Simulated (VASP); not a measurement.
# Pb: single point with PBE

Pb:

```
CELL_PARAMETERS angstrom
0.00000 2.48759 2.48759
2.48759 0.00000 2.48759
2.48759 2.48759 0.00000
ATOMIC_POSITIONS crystal
Pb 0.00000 0.00000 0.00000
```

```yaml
Program: VASP 6.6.1
Task: single point
Functional: PBE
Potentials_or_basis: VASP PAW PBE potentials, release 64 (Pb_d)
Cutoff: 500 eV
k_mesh: 16 × 16 × 16
Occupations: gaussian, width 0.05 eV
Spin: no spin polarisation
Dipole_correction: no
Further_INCAR_settings: ALGO = Normal; EDIFF = 1e-06; NBANDS = 13
```

| Property | Result |
| --- | --- |
| Pressure | 1.5 GPa |
| Band gap on the k mesh | zero (bands 7 and 8 overlap by 8.95 eV) |

Levels at points of the mesh, in eV from the Fermi level:
| k point | band 4 | band 5 | band 6 | band 7 | band 8 | band 9 | band 10 | band 11 |
| --- | --- | --- | --- | --- | --- | --- | --- | --- |
| (0.00, 0.00, 0.00) | -17.01 | -17.01 | -11.73 | 7.22 | 7.22 | 7.22 | 9.67 | 11.07 |
| (0.50, 0.00, 0.00) | -16.88 | -16.88 | -8.20 | -4.21 | 5.42 | 5.42 | 9.15 | 9.25 |
| (0.50, 0.50, 0.00) | -16.85 | -16.85 | -6.82 | -3.29 | 1.95 | 1.95 | 5.25 | 6.52 |

It took 39 s on 1 thread of Intel Xeon 8481C (shared host), peak memory 0.19 GiB.

Caveat: spin-orbit coupling is left out, which moves the levels of the heavy elements.
